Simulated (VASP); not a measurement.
A run of VASP 6.6.1 is set up as follows.

Contents of INCAR:

```
SYSTEM = HgTe
PREC = Accurate ; ENCUT = 520
EDIFF = 1E-8 ; ISMEAR = -1
SIGMA = 0.15 ; LREAL = .FALSE.
LASPH = .TRUE. ; NELM = 60
ALGO = Normal ; ISIF = 2
LWAVE = .FALSE. ; LCHARG = .FALSE.
NBANDS = 16 ; IBRION = 8
NSW = 1
```

File KPOINTS:

```
Automatic mesh
0
G
  12 12 12
  0 0 0
```

Contents of POSCAR:

```
HgTe
1.0
    0.0000000000      2.9143506500      2.9143506500
    2.9143506500      0.0000000000      2.9143506500
    2.9143506500      2.9143506500      0.0000000000
Hg Te
1 1
Direct
    0.0000000000      0.0000000000      0.0000000000
    0.7500000000      0.7500000000      0.7500000000
```

Potentials or basis: VASP PAW LDA potentials, release 64 (Hg, Te).

Launch:

```sh
$ cat potpaw_LDA.64/Hg/POTCAR potpaw_LDA.64/Te/POTCAR > POTCAR
$ mpirun -np 1 vasp_std > vasp.out
```

(1) Estimate the highest phonon frequency at Γ, LO-TO splitting left out.

## Answers

(1) 209 cm⁻¹.

Caveat: the cell stands under pressure or tension, which shifts response properties.

Cost: the LDA phonon run behind this took 5.5 min (wall time) on one MPI rank of Intel Xeon Platinum 8488C (Sapphire Rapids). The host was shared, so the time is rough.
